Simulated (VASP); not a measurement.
BN: single point with PBEsol

The system is BN.

```
B N
1.0
     2.56397    0.00000    0.00000
    -1.28198    2.22046    0.00000
     0.00000    0.00000    4.18695
B N
2 2
Direct
  0.00000 0.00000 0.00000
  0.33333 0.66667 0.50000
  0.00000 0.00000 0.37500
  0.33333 0.66667 0.87500
```

```yaml
Program: VASP 6.6.1
Task: single point
Functional: PBEsol
Potentials_or_basis: VASP PAW PBE potentials, release 64 (B, N)
Cutoff: 600 eV
k_mesh: 9 × 9 × 4
Occupations: gaussian, width 0.1 eV
Spin: no spin polarisation
Dipole_correction: no
Further_INCAR_settings: ALGO = Normal; EDIFF = 1e-06; NBANDS = 16
```

| Property | Result |
| --- | --- |
| Pressure | -4.9 GPa |
| Largest force | 0.021 eV/Å |
| Band gap on the k mesh | 5.05 eV (least direct gap 8.09 eV) |

Forces in eV/Å, atoms in the order of the input:
```
B    0.000  0.000  0.021
B    0.000  0.000  0.021
N    0.000  0.000 -0.021
N    0.000  0.000 -0.021
```

Stress tensor (GPa, compression positive):
```
-8.94  0.00  0.00
 0.00 -8.94  0.00
 0.00  0.00  3.20
```

Levels at points of the mesh, in eV from the valence-band top:
| k point | band 4 | band 5 | band 6 | band 7 | band 8 | band 9 | band 10 | band 11 | band 12 | band 13 |
| --- | --- | --- | --- | --- | --- | --- | --- | --- | --- | --- |
| (0.00, 0.00, 0.00) | -2.21 | -2.21 | -0.20 | 0.00 | 0.00 | 8.17 | 8.17 | 8.90 | 9.13 | 10.44 |
| (0.00, 0.00, 0.50) | -5.58 | -1.23 | -1.23 | -1.23 | -1.23 | 9.18 | 9.18 | 9.75 | 9.75 | 9.75 |

Run time: 16 s on 1 thread of AMD EPYC 7R43 64-Core Processor (Zen 3), on a shared host, peak memory 0.1 GiB.

Caveat: the stress differs along the axes, from -9 to 3 GPa; the PAW data sets were made with another functional, which shifts forces and pressure a little. A k mesh can miss the band edges.
